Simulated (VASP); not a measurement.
# InGa3As4 (P-4m2) in VASP: single point with PBE

Aim: the single point of InGa3As4 with PBE.

All numbers are computed with VASP 6.6.1; they aren't measurements. Logs are shortened: lines on timing, memory, paths and dates and some standing lists are left out, and cuts for length are marked.

### 1 The cell of the first run

It takes space group P-4m2 (No. 115, tetragonal). Conventional cell: a = 4.080 Å, b = 4.080 Å, c = 11.588 Å, α = 90.00°, β = 90.00°, γ = 90.00°. Within 3.3 Å of Ga (site symmetry 2mm) lie 4 As at 2.46 to 2.47 Å. Within 3.3 Å of Ga (site symmetry -4m2) lie 4 As at 2.47 Å. Within 3.3 Å of As (site symmetry 2mm) lie 4 Ga at 2.47 Å. Within 3.3 Å of As (site symmetry 2mm) lie 2 Ga at 2.46 Å and 2 In at 2.61 Å. In (site symmetry -4m2) has 4 As at 2.61 Å within 3.4 Å.

### 2 Single point, PBE

Input file INCAR:

```
PREC     = Accurate       # precision mode
ENCUT    = 510            # plane-wave cutoff, eV
EDIFF    = 1E-6           # SCF threshold, eV
ISMEAR   = -1             # smearing method
SIGMA    = 0.02           # smearing width, eV
LREAL    = F              # projectors in reciprocal space
LASPH    = T              # aspherical terms in the spheres
NELM     = 120            # most SCF steps
ALGO     = Normal         # electronic algorithm
ISIF     = 2              # what is computed and relaxed
LWAVE    = F              # write WAVECAR
LCHARG   = F              # write CHGCAR
GGA      = PE             # functional
NBANDS   = 66             # bands
GGA_COMPAT= F
```

Input file KPOINTS:

```
Automatic mesh
0
Gamma
  6 6 2
```

Input file POSCAR:

```
InGa3As4
1.0
    4.0799044233      0.0000000000      0.0000000000
    0.0000000000      4.0799044233      0.0000000000
    0.0000000000      0.0000000000     11.5876096393
Ga As In
3 4 1
Direct
    0.0000000000      0.0000000000      0.7593578769
    0.5000000000      0.5000000000      0.0000000000
    0.0000000000      0.0000000000      0.2406421231
    0.0000000000      0.5000000000      0.8797599882
    0.5000000000      0.0000000000      0.1202400118
    0.0000000000      0.5000000000      0.3597937564
    0.5000000000      0.0000000000      0.6402062436
    0.5000000000      0.5000000000      0.5000000000
```

Potentials or basis: VASP PAW PBE potentials, release 64 (Ga_d, As_d, In_d).

The run is started by

```console
> cat potpaw_PBE.64/Ga_d/POTCAR potpaw_PBE.64/As_d/POTCAR potpaw_PBE.64/In_d/POTCAR > POTCAR
> mpirun -np 1 vasp_std > vasp.out
```

OUTCAR:

```text
PREC = Accurate
   ENCUT = 510
   EDIFF = 1E-6
   ISMEAR = -1
   LREAL = F
   LASPH = T
   NELM = 120
   ISIF = 2
   GGA = PE

 ion  position               nearest neighbor table
   1  0.000  0.000  0.759-   7 2.46   7 2.46   4 2.47   4 2.47
   2  0.500  0.500  0.000-   4 2.47   5 2.47   5 2.47   4 2.47
   3  0.000  0.000  0.241-   6 2.46   6 2.46   5 2.47   5 2.47
   4  0.000  0.500  0.880-   2 2.47   2 2.47   1 2.47   1 2.47
   5  0.500  0.000  0.120-   2 2.47   2 2.47   3 2.47   3 2.47
   6  0.000  0.500  0.360-   3 2.46   3 2.46   8 2.61   8 2.61
   7  0.500  0.000  0.640-   1 2.46   1 2.46   8 2.61   8 2.61
   8  0.500  0.500  0.500-   6 2.61   7 2.61   7 2.61   6 2.61

  LATTYP: Found a simple tetragonal cell.
 ALAT       =     4.0799044233
 C/A-ratio  =     2.8401669346

  Lattice vectors:

 A1 = (   4.0799044233,   0.0000000000,   0.0000000000)
 A2 = (   0.0000000000,   4.0799044233,   0.0000000000)
 A3 = (   0.0000000000,   0.0000000000,  11.5876096393)

Analysis of symmetry for initial positions (statically):
=====================================================================
 Subroutine PRICEL returns:
 Original cell was already a primitive cell.

 Routine SETGRP: Setting up the symmetry group for a
 simple tetragonal supercell.

 Subroutine GETGRP returns: Found  8 space group operations
 (whereof  8 operations were pure point group operations)
 out of a pool of 16 trial point group operations.

The static configuration has the point symmetry D_2d.

Analysis of symmetry for dynamics (positions and initial velocities):
=====================================================================
 Subroutine PRICEL returns:
 Original cell was already a primitive cell.

 Routine SETGRP: Setting up the symmetry group for a
 simple tetragonal supercell.

 Subroutine GETGRP returns: Found  8 space group operations
 (whereof  8 operations were pure point group operations)
 out of a pool of 16 trial point group operations.

The dynamic configuration has the point symmetry D_2d.

 Subroutine INISYM returns: Found  8 space group operations
 (whereof  8 operations are pure point group operations),
 and found     1 'primitive' translations

----------------------------------------------------------------------------------------

                                     Primitive cell

[... 99 lines left out ...]
   EDIFFG = 0.1E-04   stopping-criterion for IOM
   NSW    =      0    number of steps for IOM
   IBRION =     -1    ionic relax: 0-MD 1-quasi-New 2-CG
   NFREE  =      0    steps in history (QN), initial steepest desc. (CG)
   ISIF   =      2    stress and relaxation
   ISYM   =      2    0-nonsym 1-usesym 2-fastsym
   POTIM  = 0.5000    time-step for ionic-motion
   TEBEG  =    0.0;   TEEND  =   0.0 temperature during run
   PSTRESS=    0.0 pullay stress
   NELECT =     112.0000    total number of electrons
   NUPDOWN=      -1.0000    fix difference up-down
   EMIN   =  10.00;   EMAX   =-10.00  energy-range for DOS
   EFERMI =   0.00;   METHOD = LEGACY
   ISMEAR =    -1;   SIGMA  =   0.02  broadening in eV -4-tet -1-fermi 0-gaus
   EFERMI_NEDOS =   21; number of points for ismear=-14 and -15
   IALGO  =     38    algorithm
   IMIX   =      4    mixing-type and parameters
     AMIX     =   0.40;   BMIX     =  1.00
     AMIX_MAG =   1.60;   BMIX_MAG =  1.00
  volume/ion in A,a.u.               =      24.11       162.70
  Fermi-wavevector in a.u.,A,eV,Ry     =   1.365787  2.580963 25.379946  1.865373
  Thomas-Fermi vector in A             =   2.491985
   LORBIT       =      0    0 simple, 1 ext, 2 COOP (PROOUT), +10 PAW based schemes
   GGA     = PE    functional components
   LHFCALC =     F    Hartree Fock is set to
   AEXX    =    0.0000 exact exchange contribution
   IVDW    =     0    specifies the selected vdW correction
   LEPSILON=     F    determine dielectric tensor
   LRPA    =     F    only Hartree local field effects (RPA)
 non-spin polarized calculation
  energy-cutoff  :      510.00
  volume of cell :      192.88
 maximum number of plane-waves:      5090
   NGX = 15   NGY = 15   NGZ = 43

 number of electron     111.9999949 magnetization

 Free energy of the ion-electron system (eV)
  ---------------------------------------------------
  ext. energy  EPLUGINS =         0.00000000
  ---------------------------------------------------
  free energy    TOTEN  =       -32.37589396 eV

  energy without entropy =      -32.37557926  energy(sigma->0) =      -32.37573661

 E-fermi :   3.3645     XC(G=0):  -9.7115

 val. band max:        3.2980164378   @ k =   0.0000   0.0000   0.0000
 cond. band min:       3.4160595104   @ k =   0.0000   0.0000   0.0000
 fundamental gap:      0.1180430726
 Fermi energy:         3.3644906390

 k-point     1 :       0.0000    0.0000    0.0000
  band No.  band energies     occupation
      1     -31.8731      2.00000
      2     -31.8727      2.00000
      3     -31.8711      2.00000
      4     -31.8711      2.00000
      5     -31.8702      2.00000
      6     -31.8702      2.00000
[... 1369 lines left out ...]
     65      10.9173      0.00000
     66      11.0025      0.00000

------------------------ aborting loop because EDIFF is reached ----------------------------------------

  FORCE on cell =-STRESS in cart. coord.  units (eV):
  Direction    XX          YY          ZZ          XY          YZ          ZX
  --------------------------------------------------------------------------------------
  -------------------------------------------------------------------------------------
  Total        3.1784298      3.1784298      3.0918851      0.0000000     -0.0000000      0.0000000
  in kB       26.4015466     26.4015466     25.6826657      0.0000000     -0.0000000      0.0000000
  external PRESSURE =      26.1619196 kB  Pullay stress =       0.0000000 kB

 VOLUME and BASIS-vectors are now :
 -----------------------------------------------------------------------------
  energy-cutoff  :      510.00
  volume of cell :      192.88
      direct lattice vectors                 reciprocal lattice vectors
     4.079904423  0.000000000  0.000000000     0.245103781  0.000000000  0.000000000
     0.000000000  4.079904423  0.000000000     0.000000000  0.245103781  0.000000000
     0.000000000  0.000000000 11.587609639     0.000000000  0.000000000  0.086299076

 POSITION                                       TOTAL-FORCE (eV/Angst)
 -----------------------------------------------------------------------------------
      0.00000      0.00000      8.79914         0.000000      0.000000     -0.001846
      2.03995      2.03995      0.00000         0.000000     -0.000000      0.000000
      0.00000      0.00000      2.78847         0.000000      0.000000      0.001846
      0.00000      2.03995     10.19432         0.000000      0.000000     -0.003504
      2.03995      0.00000      1.39329         0.000000      0.000000      0.003504
      0.00000      2.03995      4.16915         0.000000      0.000000      0.014001
      2.03995      0.00000      7.41846         0.000000      0.000000     -0.014001
      2.03995      2.03995      5.79380         0.000000      0.000000      0.000000
 -----------------------------------------------------------------------------------
    total drift:                                0.000000      0.000000      0.000000

  FREE ENERGIE OF THE ION-ELECTRON SYSTEM (eV)
  ---------------------------------------------------
  free  energy   TOTEN  =       -32.3758939615 eV

  energy  without entropy=      -32.3755792569  energy(sigma->0) =      -32.37573661
```

OSZICAR:

```text
N       E                     dE             d eps       ncg     rms          rms(c)
DAV:   1     0.140451832236E+04    0.14045E+04   -0.45740E+04  3728   0.698E+03
DAV:   2     0.311978586533E+03   -0.10925E+04   -0.10447E+04  2680   0.162E+03
DAV:   3     0.100784477270E+02   -0.30190E+03   -0.28887E+03  2660   0.306E+02
DAV:   4    -0.308684077155E+02   -0.40947E+02   -0.39458E+02  3156   0.116E+02
DAV:   5    -0.330420205962E+02   -0.21736E+01   -0.21510E+01  2894   0.297E+01    0.912E+00
DAV:   6    -0.324614297709E+02    0.58059E+00   -0.16931E+00  3616   0.125E+01    0.401E+00
DAV:   7    -0.323702496063E+02    0.91180E-01   -0.63285E-01  3438   0.369E+00    0.155E+00
DAV:   8    -0.323719576763E+02   -0.17081E-02   -0.87998E-02  3024   0.295E+00    0.503E-01
DAV:   9    -0.323751197746E+02   -0.31621E-02   -0.14657E-02  3220   0.121E+00    0.256E-01
DAV:  10    -0.323755744746E+02   -0.45470E-03   -0.26383E-03  3516   0.647E-01    0.173E-01
DAV:  11    -0.323758568536E+02   -0.28238E-03   -0.93089E-04  3138   0.315E-01    0.394E-02
DAV:  12    -0.323758849101E+02   -0.28056E-04   -0.33662E-04  3518   0.106E-01    0.150E-02
DAV:  13    -0.323758922647E+02   -0.73546E-05   -0.44969E-05  2860   0.848E-02    0.936E-03
DAV:  14    -0.323758938210E+02   -0.15562E-05   -0.16605E-05  2982   0.237E-02    0.391E-03
DAV:  15    -0.323758939615E+02   -0.14049E-06   -0.45848E-07  1848   0.752E-03
   1 F= -.32375894E+02 E0= -.32375737E+02  d E =-.314705E-03
```

It took 4.5 min on 1 thread of Intel Xeon Platinum 8488C (Sapphire Rapids), shared host; peak memory 0.37 GiB.

Results:

* Free energy: -32.3759 eV
* Pressure: 2.6 GPa
* Largest force: 0.014 eV/Å
* Band gap on the k mesh: 0.12 eV

Forces on the atoms (eV/Å):
```
Ga   0.000  0.000 -0.002
Ga   0.000  0.000  0.000
Ga   0.000  0.000  0.002
As   0.000  0.000 -0.004
As   0.000  0.000  0.004
As   0.000  0.000  0.014
As   0.000  0.000 -0.014
In   0.000  0.000  0.000
```

Levels at points of the mesh, in eV from the valence-band top:
| k point | band 52 | band 53 | band 54 | band 55 | band 56 | band 57 | band 58 | band 59 | band 60 | band 61 |
| --- | --- | --- | --- | --- | --- | --- | --- | --- | --- | --- |
| (0.00, 0.00, 0.00) | -1.43 | -1.43 | -0.11 | 0.00 | 0.00 | 0.12 | 1.40 | 1.53 | 2.05 | 2.16 |
| (0.50, 0.00, 0.00) | -1.34 | -1.30 | -1.13 | -1.12 | -0.65 | 0.76 | 0.95 | 2.36 | 2.86 | 4.33 |
| (0.50, 0.50, 0.00) | -3.20 | -2.66 | -2.57 | -2.57 | -2.47 | 1.46 | 1.46 | 1.62 | 1.83 | 4.37 |
| (0.00, 0.00, 0.50) | -2.07 | -0.78 | -0.78 | -0.46 | -0.46 | 1.40 | 1.41 | 1.79 | 2.04 | 2.37 |
| (0.50, 0.00, 0.50) | -2.17 | -1.35 | -1.34 | -1.31 | -0.66 | 1.73 | 1.81 | 1.86 | 2.32 | 4.09 |
| (0.50, 0.50, 0.50) | -2.98 | -2.91 | -2.89 | -2.86 | -2.86 | 2.44 | 2.44 | 2.56 | 2.56 | 2.58 |

Caveat: semilocal functionals underestimate gaps, and a narrow one can read as zero; spin-orbit coupling is left out, which moves the levels of the heavy elements.
